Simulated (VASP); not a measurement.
# MgSe (I-4m2) in VASP: further runs

MgSe is run at these levels: r2SCAN; tasks: single point.

Everything below comes from runs of VASP 6.6.1. Logs are shortened: lines on timing, memory, paths and dates and some standing lists are left out, and cuts for length are marked.

### 1 The cell of the first run

Symmetry: I-4m2, No. 119, tetragonal system. The conventional cell has a = 4.205 Å, b = 4.205 Å, c = 5.709 Å, α = 90.00°, β = 90.00°, γ = 90.00°. Mg (site symmetry -4m2) has 4 Se at 2.54 Å within 3.4 Å. Within 3.4 Å of Se (site symmetry -4m2) lie 4 Mg at 2.54 Å.

### 2 Single point, r2SCAN (uniaxial z strain -4.0%)

Contents of POSCAR:

```
MgSe
1.0
    0.0000000000      2.9735414862      2.8545998268
    2.9735414862      0.0000000000      2.8545998268
    2.9735414862      2.9735414862      0.0000000000
Mg Se
1 1
Direct
    0.0000000000      0.0000000000      0.0000000000
    0.2500000000      0.2500000000      0.2500000000
```

Contents of INCAR.step1:

```
SYSTEM = MgSe
PREC     = Accurate       ! precision mode
ENCUT    = 660            ! plane-wave cutoff, eV
ISMEAR   = 0              ! smearing method
SIGMA    = 0.01           ! smearing width, eV
LREAL    = .False.        ! projectors in reciprocal space
LASPH    = .True.         ! aspherical terms in the spheres
NELM     = 120            ! most SCF steps
NBANDS   = 11             ! bands
GGA      = PE             ! functional
ALGO     = Normal         ! electronic algorithm
EDIFF    = 1E-5           ! SCF threshold, eV
LWAVE    = .True.         ! write WAVECAR
LCHARG   = .False.        ! write CHGCAR
GGA_COMPAT= .False.
```

Contents of INCAR.step2:

```
SYSTEM = MgSe
PREC     = Accurate       ! precision mode
ENCUT    = 660            ! plane-wave cutoff, eV
EDIFF    = 1E-6           ! SCF threshold, eV
ISMEAR   = 0              ! smearing method
SIGMA    = 0.01           ! smearing width, eV
LREAL    = .False.        ! projectors in reciprocal space
LASPH    = .True.         ! aspherical terms in the spheres
NELM     = 120            ! most SCF steps
ALGO     = Normal         ! electronic algorithm
ISIF     = 2              ! what is computed and relaxed
LWAVE    = .False.        ! write WAVECAR
LCHARG   = .False.        ! write CHGCAR
METAGGA  = R2SCAN         ! meta-GGA
LMIXTAU  = .True.       
NBANDS   = 11             ! bands
ISTART   = 1            
GGA_COMPAT= .False.
```

Contents of KPOINTS:

```
regular mesh
0
Gamma
  8 8 8
  0 0 0
```

Potentials or basis: VASP PAW PBE potentials, release 64 (Mg, Se).

Started as:

```bash
> cat potpaw_PBE.64/Mg/POTCAR potpaw_PBE.64/Se/POTCAR > POTCAR
> cp INCAR.step1 INCAR
> mpirun -np 1 vasp_std > vasp.out
> cp INCAR.step2 INCAR
> mpirun -np 1 vasp_std > vasp.out
```

OUTCAR:

```text
SYSTEM = MgSe
   PREC = Accurate
   ENCUT = 660
   EDIFF = 1E-6
   ISMEAR = 0
   LREAL = .False.
   LASPH = .True.
   NELM = 120
   ISIF = 2
   METAGGA = R2SCAN
   ISTART = 1

 ion  position               nearest neighbor table
   1  0.000  0.000  0.000-   2 2.54   2 2.54   2 2.54   2 2.54
   2  0.250  0.250  0.250-   1 2.54   1 2.54   1 2.54   1 2.54

  LATTYP: Found a body centered tetragonal cell.
 ALAT       =     4.2052226981
 C/A-ratio  =     1.3576450199

  Lattice vectors:

 A1 = (   0.0000000000,  -2.9735414862,  -2.8545998268)
 A2 = (   0.0000000000,   2.9735414862,  -2.8545998268)
 A3 = (   2.9735414862,   0.0000000000,   2.8545998268)

Analysis of symmetry for initial positions (statically):
=====================================================================
 Subroutine PRICEL returns:
 Original cell was already a primitive cell.

 Routine SETGRP: Setting up the symmetry group for a
 body centered tetragonal supercell.

 Subroutine GETGRP returns: Found  8 space group operations
 (whereof  8 operations were pure point group operations)
 out of a pool of 16 trial point group operations.

The static configuration has the point symmetry D_2d.

Analysis of symmetry for dynamics (positions and initial velocities):
=====================================================================
 Subroutine PRICEL returns:
 Original cell was already a primitive cell.

 Routine SETGRP: Setting up the symmetry group for a
 body centered tetragonal supercell.

 Subroutine GETGRP returns: Found  8 space group operations
 (whereof  8 operations were pure point group operations)
 out of a pool of 16 trial point group operations.

The dynamic configuration has the point symmetry D_2d.

 Subroutine INISYM returns: Found  8 space group operations
 (whereof  8 operations are pure point group operations),
 and found     1 'primitive' translations

----------------------------------------------------------------------------------------

                                     Primitive cell

  volume of cell :      50.4805

  direct lattice vectors                    reciprocal lattice vectors
     0.000000000  2.973541486  2.854599827    -0.168149663  0.168149663  0.175155899
     2.973541486  0.000000000  2.854599827     0.168149663 -0.168149663  0.175155899
     2.973541486  2.973541486  0.000000000     0.168149663  0.168149663 -0.175155899

  length of vectors
     4.121976364  4.121976364  4.205222698     0.295344219  0.295344219  0.295344219

  position of ions in fractional coordinates (direct lattice)
     0.000000000  0.000000000  0.000000000
     0.250000000  0.250000000  0.250000000

  ion indices of the primitive-cell ions
   primitive index   ion index
                 1           1
                 2           2

----------------------------------------------------------------------------------------

 KPOINTS: regular mesh

Automatic generation of k-mesh.
 Grid dimensions read from file:
 generate k-points for:    8    8    8

 Generating k-lattice:

  Cartesian coordinates                     Fractional coordinates (reciprocal lattice)
    -0.021018708  0.021018708  0.021894487     0.125000000  0.000000000  0.000000000
     0.021018708 -0.021018708  0.021894487     0.000000000  0.125000000  0.000000000
     0.021018708  0.021018708 -0.021894487     0.000000000  0.000000000  0.125000000

  Length of vectors
     0.036918027  0.036918027  0.036918027

  Shift w.r.t. Gamma in fractional coordinates (k-lattice)
     0.000000000  0.000000000  0.000000000

 Subroutine IBZKPT returns following result:
 ===========================================

 Found     59 irreducible k-points:

 Following reciprocal coordinates:
            Coordinates               Weight
  0.000000  0.000000  0.000000      1.000000
  0.125000  0.000000  0.000000      8.000000
  0.250000  0.000000  0.000000      8.000000
  0.375000  0.000000  0.000000      8.000000
  0.500000  0.000000  0.000000      4.000000
  0.125000  0.125000  0.000000      2.000000
[... 16 lines left out ...]
  0.250000  0.000000  0.125000     16.000000
  0.375000  0.000000  0.125000     16.000000
 [... further k-points ...]
   k-points           NKPTS =     59   k-points in BZ     NKDIM =     59   number of bands    NBANDS=     11
   number of dos      NEDOS =    301   number of ions     NIONS =      2
   total plane-waves  NPLWV =  46656
   dimension x,y,z NGX =    36 NGY =   36 NGZ =   36
   dimension x,y,z NGXF=    72 NGYF=   72 NGZF=   72
   ions per type =               1   1
   NGX,Y,Z   is equivalent  to a cutoff of  14.52, 14.52, 14.23 a.u.
   NGXF,Y,Z  is equivalent  to a cutoff of  29.04, 29.04, 28.46 a.u.
 SYSTEM =  MgSe
   PREC   = accura    normal or accurate (medium, high low for compatibility)
   ISTART =      1    job   : 0-new  1-cont  2-samecut
   ICHARG =      0    charge: 1-file 2-atom 10-const
   ISPIN  =      1    spin polarized calculation?
   LNONCOLLINEAR =      F non collinear calculations
   LSORBIT =      F    spin-orbit coupling
   LASPH  =      T    aspherical Exc in radial PAW
   ENCUT  =  660.0 eV  48.51 Ry    6.96 a.u.   8.63  8.63  8.81*2*pi/ulx,y,z
   NELM   =    120;   NELMIN=  2; NELMDL=  0     # of ELM steps
   EDIFF  = 0.1E-05   stopping-criterion for ELM
   LREAL  =      F    real-space projection
   EDIFFG = 0.1E-04   stopping-criterion for IOM
   NSW    =      0    number of steps for IOM
   IBRION =     -1    ionic relax: 0-MD 1-quasi-New 2-CG
   NFREE  =      0    steps in history (QN), initial steepest desc. (CG)
   ISIF   =      2    stress and relaxation
   ISYM   =      2    0-nonsym 1-usesym 2-fastsym
   POTIM  = 0.5000    time-step for ionic-motion
   TEBEG  =    0.0;   TEEND  =   0.0 temperature during run
   PSTRESS=    0.0 pullay stress
   NELECT =       8.0000    total number of electrons
   NUPDOWN=      -1.0000    fix difference up-down
   EMIN   =  10.00;   EMAX   =-10.00  energy-range for DOS
   EFERMI =   0.00;   METHOD = LEGACY
   ISMEAR =     0;   SIGMA  =   0.01  broadening in eV -4-tet -1-fermi 0-gaus
   EFERMI_NEDOS =   21; number of points for ismear=-14 and -15
   IALGO  =     38    algorithm
   IMIX   =      4    mixing-type and parameters
     AMIX     =   0.40;   BMIX     =  1.00
     AMIX_MAG =   1.60;   BMIX_MAG =  1.00
  volume/ion in A,a.u.               =      25.24       170.33
  Fermi-wavevector in a.u.,A,eV,Ry     =   0.885925  1.674156 10.678717  0.784864
  Thomas-Fermi vector in A             =   2.007023
   LORBIT       =      0    0 simple, 1 ext, 2 COOP (PROOUT), +10 PAW based schemes
   METAGGA = R2SCAN    functional components
   LHFCALC =     F    Hartree Fock is set to
   AEXX    =    0.0000 exact exchange contribution
   IVDW    =     0    specifies the selected vdW correction
   LEPSILON=     F    determine dielectric tensor
   LRPA    =     F    only Hartree local field effects (RPA)
 non-spin polarized calculation
 Gauss-broadening in eV      SIGMA  =   0.01
  energy-cutoff  :      660.00
  volume of cell :       50.48
 maximum number of plane-waves:      1972
   NGX = 17   NGY = 17   NGZ = 17

 number of electron       8.0000000 magnetization

 Free energy of the ion-electron system (eV)
  ---------------------------------------------------
  ext. energy  EPLUGINS =         0.00000000
  ---------------------------------------------------
  free energy    TOTEN  =       -21.38557908 eV

  energy without entropy =      -21.38557908  energy(sigma->0) =      -21.38557908

 E-fermi :   0.7187     XC(G=0):  -8.6980

 val. band max:        0.6757145250   @ k =   0.0000   0.0000   0.0000
 cond. band min:       4.1096273540   @ k =   0.0000   0.0000   0.0000
 fundamental gap:      3.4339128290
 Fermi energy:         0.7187257492

 k-point     1 :       0.0000    0.0000    0.0000
  band No.  band energies     occupation
      1     -11.5364      2.00000
      2       0.5674      2.00000
      3       0.5674      2.00000
      4       0.6757      2.00000
      5       4.1096      0.00000
      6       8.4765      0.00000
      7       8.4765      0.00000
      8       8.4941      0.00000
      9      11.2869      0.00000
     10      11.9529      0.00000
     11      13.5265      0.00000

 k-point     2 :       0.1250    0.0000    0.0000
  band No.  band energies     occupation
      1     -11.4540      2.00000
      2      -0.1534      2.00000
      3       0.4921      2.00000
      4       0.5898      2.00000
      5       4.8256      0.00000
      6       8.3204      0.00000
      7       8.6434      0.00000
      8       8.7010      0.00000
      9      10.8209      0.00000
     10      11.3043      0.00000
     11      13.3147      0.00000

 k-point     3 :       0.2500    0.0000    0.0000
  band No.  band energies     occupation
      1     -11.2417      2.00000
      2      -1.4131      2.00000
      3       0.3235      2.00000
      4       0.4726      2.00000
      5       5.6216      0.00000
      6       8.5312      0.00000
      7       8.5743      0.00000
      8       8.9256      0.00000
      9      11.0703      0.00000
     10      11.1358      0.00000
     11      12.4819      0.00000
[... 267 lines left out ...]
 k-point    23 :       0.2500    0.0000    0.1250
  band No.  band energies     occupation
      1     -11.2625      2.00000
      2      -1.0962      2.00000
      3       0.1993      2.00000
      4       0.2851      2.00000
      5       5.8765      0.00000
      6       7.7154      0.00000
      7       8.6028      0.00000
      8       9.3339      0.00000
      9      10.1778      0.00000
     10      12.0596      0.00000
     11      13.8354      0.00000

 k-point    24 :       0.3750    0.0000    0.1250
  band No.  band energies     occupation
      1     -11.0321      2.00000
      2      -2.0615      2.00000
      3      -0.0431      2.00000
      4       0.1508      2.00000
      5       6.1723      0.00000
      6       7.6715      0.00000
      7       8.8070      0.00000
      8       9.1742      0.00000
      9      11.5420      0.00000
     10      12.9786      0.00000
     11      13.4651      0.00000

 [... further k-points ...]

------------------------ aborting loop because EDIFF is reached ----------------------------------------

  FORCE on cell =-STRESS in cart. coord.  units (eV):
  Direction    XX          YY          ZZ          XY          YZ          ZX
  --------------------------------------------------------------------------------------
  -------------------------------------------------------------------------------------
  Total        0.5461491      0.5461491      0.7449443      0.0000000     -0.0000000      0.0000000
  in kB       17.3339919     17.3339919     23.6434679      0.0000000     -0.0000000      0.0000000
  external PRESSURE =      19.4371505 kB  Pullay stress =       0.0000000 kB

 VOLUME and BASIS-vectors are now :
 -----------------------------------------------------------------------------
  energy-cutoff  :      660.00
  volume of cell :       50.48
      direct lattice vectors                 reciprocal lattice vectors
     0.000000000  2.973541486  2.854599827    -0.168149663  0.168149663  0.175155899
     2.973541486  0.000000000  2.854599827     0.168149663 -0.168149663  0.175155899
     2.973541486  2.973541486  0.000000000     0.168149663  0.168149663 -0.175155899

 POSITION                                       TOTAL-FORCE (eV/Angst)
 -----------------------------------------------------------------------------------
      0.00000      0.00000      0.00000         0.000000      0.000000      0.000000
      1.48677      1.48677      1.42730        -0.000000     -0.000000     -0.000000
 -----------------------------------------------------------------------------------
    total drift:                                0.000000      0.000000      0.000000

  FREE ENERGIE OF THE ION-ELECTRON SYSTEM (eV)
  ---------------------------------------------------
  free  energy   TOTEN  =       -21.3855790820 eV

  energy  without entropy=      -21.3855790820  energy(sigma->0) =      -21.38557908
```

Run time: 79 s. Hardware: 1 thread of Intel Xeon 6975P-C (Granite Rapids), shared host; peak memory 0.24 GiB.

What came out:

| Quantity | Value |
| --- | --- |
| Free energy | -21.3856 eV |
| Pressure | 1.9 GPa |
| Band gap on the k mesh | 3.43 eV |

Stress tensor (GPa, compression positive):
```
1.73 0.00 0.00
0.00 1.73 0.00
0.00 0.00 2.36
```

Caveat: the cell differs from its parent crystal (uniaxial z strain -4.0%); the PAW data sets were made with another functional, which shifts forces and pressure a little. A k mesh can miss the band edges.

(Part 1 of 2 ends here.)
